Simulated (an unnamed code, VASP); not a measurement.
**Na2Ga: VASP beside the unnamed code**

```
Na Ga
1.0
    -2.04773    2.04773    7.11992
     2.04773   -2.04773    7.11992
     2.04773    2.04773   -7.11992
Na Ga
4 2
Direct
  0.41650 0.41650 0.00000
  0.16650 0.66650 0.50000
  0.33350 0.83350 0.50000
  0.58350 0.58350 0.00000
  0.00000 0.00000 0.00000
  0.75000 0.25000 0.50000
```

Alike in both runs: task relaxation of cell and atoms; functional PBE; k mesh 6 × 6 × 6; occupations gaussian, width 0.1 eV; no spin polarisation.

|  | VASP | unnamed code |
| --- | --- | --- |
| version | VASP 6.6.1 | unnamed code |
| potentials or method | VASP PAW PBE potentials, release 64 (Na_pv, Ga_d) | scalar-relativistic, plane waves, PAW |
| plane-wave cutoff (eV) | 600 | 420 |
| valence electrons in the cell | 54 | 62 |

The unnamed code gave:

```
gap on the k mesh at the Fermi level, each at its own relaxed structure (eV)  : none
relaxed volume (Å³/atom)                                                      : 28.58
relaxed length of the cell vector where the two differ most in proportion (Å) : 14.786
```

Problem. What did VASP give for the same quantities?

Solution. gap on the k mesh at the Fermi level, each at its own relaxed structure (eV): none; relaxed volume (Å³/atom): 27.81; relaxed length of the cell vector where the two differ most in proportion (Å): 11.746.

A gap of «none» marks a metal or a gap that the smearing closes. One of these differences is far larger than is usual between the two programs; its cause wasn't traced. VASP's potentials hold 54 valence electrons a cell and the unnamed code's 62, so a difference there can come from the potentials and not from the codes.

The k mesh is coarse, so the values compare programs but aren't converged. Noted on VASP's run: the volume moved by over 15 %.

Run times:

|  | VASP | unnamed code |
| --- | --- | --- |
| wall time | not given | 6.4 min |
| run on | 1 core | 1 thread |
| processor | AMD EPYC 9R45 (Zen 5) | Arm Neoverse V1 |
| launch command | `mpirun -np 1 vasp_std > vasp.out` | `dft run input.yaml --threads 1 --pin off --max-ram 2560MiB --backend cpu --events-out ev --progress --plain --runs-dir out` |

Each time is that of a single run on a host shared with other jobs, which can slow it. The unnamed code's time covers its whole relaxation, of 31 steps. The unnamed code was a development build. These times show the scale of the cost.
